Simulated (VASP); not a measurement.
Wanted: the native input for a VASP 6.6.1 run.

```
Task                   : single point
Functional             : LDA
Potentials or basis    : VASP PAW LDA potentials, release 64 (Sr_sv, Ir, O)
Cutoff                 : 520 eV
k mesh                 : 10 × 10 × 10
Occupations            : fermi-dirac, width 0.15 eV
Spin                   : no spin polarisation
Dipole correction      : no
Further INCAR settings : LREAL = Auto; ALGO = Normal; EDIFF = 1e-06; NBANDS = 126
```

The structure of Sr2IrO4 lies in POSCAR:

```
Sr2IrO4
1.0
   -2.6915072116      2.6915072116     12.7683925272
    2.6915072116     -2.6915072116     12.7683925272
    2.6915072116      2.6915072116    -12.7683925272
Sr Ir O
8 4 16
Direct
    0.1748635380      0.1748635380      0.0000000000
    0.9248635380      0.4248635380      0.5000000000
    0.0751364620      0.5751364620      0.5000000000
    0.3251364620      0.3251364620      0.0000000000
    0.5751364620      0.0751364620      0.5000000000
    0.8251364620      0.8251364620      0.0000000000
    0.6748635380      0.6748635380      0.0000000000
    0.4248635380      0.9248635380      0.5000000000
    0.5000000000      0.5000000000      0.0000000000
    0.2500000000      0.7500000000      0.5000000000
    0.7500000000      0.2500000000      0.5000000000
    0.0000000000      0.0000000000      0.0000000000
    0.0798946159      0.0798946159      0.0000000000
    0.8298946159      0.3298946159      0.5000000000
    0.1701053841      0.6701053841      0.5000000000
    0.4201053841      0.4201053841      0.0000000000
    0.6701053841      0.1701053841      0.5000000000
    0.9201053841      0.9201053841      0.0000000000
    0.5798946159      0.5798946159      0.0000000000
    0.3298946159      0.8298946159      0.5000000000
    0.4410739220      0.4410739220      0.3821478440
    0.1910739220      0.3089260780      0.5000000000
    0.0589260780      0.0589260780      0.6178521560
    0.8089260780      0.6910739220      0.5000000000
    0.3089260780      0.8089260780      0.1178521560
    0.5589260780      0.9410739220      0.0000000000
    0.6910739220      0.1910739220      0.8821478440
    0.9410739220      0.5589260780      0.0000000000
```

The input as run:

INCAR

```
PREC = Accurate
ENCUT = 520
EDIFF = 1E-6
ISMEAR = -1
SIGMA = 0.15
LREAL = Auto
LASPH = True
NELM = 80
ALGO = Normal
ISIF = 2
LWAVE = False
LCHARG = False
GGA = CA
NBANDS = 126
LUSENCCL = False
```

KPOINTS

```
regular mesh
0
Gamma
  10 10 10
```

Potentials or basis: VASP PAW LDA potentials, release 64 (Sr_sv, Ir, O).

Launch:

```bash
$ cat potpaw_LDA.64/Sr_sv/POTCAR potpaw_LDA.64/Ir/POTCAR potpaw_LDA.64/O/POTCAR > POTCAR
$ mpirun -np 1 vasp_std > vasp.out
```

It gave:

```yaml
Pressure: 2.1 GPa
Largest_force: 0.123 eV/Å
Band_gap_on_the_k_mesh: zero (bands 106 and 107 overlap by 0.83 eV)
```

Caveat: spin-orbit coupling is left out, which moves the levels of the heavy elements.

Run time: 48 min on 1 × NVIDIA H100 80GB with 1 thread of AMD EPYC 7R13 Processor (Zen 3) (shared host), peak memory 4.3 GiB.
